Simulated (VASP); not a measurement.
C, 2 atoms in the cell. The cell holds a slab with vacuum, 2 atoms: a = 2.343 Å, b = 2.343 Å, c = 16.000 Å, α = 90.00°, β = 90.00°, γ = 120.00°.  This cell differs from its parent crystal: plane stretched by 0.95.

* Program: VASP 6.6.1
* Task: single point
* Functional: PBE
* Potentials or basis: VASP PAW PBE potentials, release 64 (C)
* Cutoff: 520 eV
* k mesh: 21 × 21 × 1
* Occupations: fermi-dirac, width 0.05 eV
* Spin: no spin polarisation
* Dipole correction: yes
* Further INCAR settings: ALGO = Normal; EDIFF = 1e-06; NBANDS = 11; NELMDL = -8

Potentials or basis: VASP PAW PBE potentials, release 64 (C).

Command:

```console
$ cat potpaw_PBE.64/C/POTCAR > POTCAR
$ mpirun -np 1 vasp_std > vasp.out
```

Hardware: 1 thread of Intel Xeon 8481C, on a shared host.

Task: How long does it take, and how much memory?

Result: It took 60 s on 1 thread of Intel Xeon 8481C, on a shared host, peak memory 0.19 GiB. Counts: scf iterations 21, k points 48.
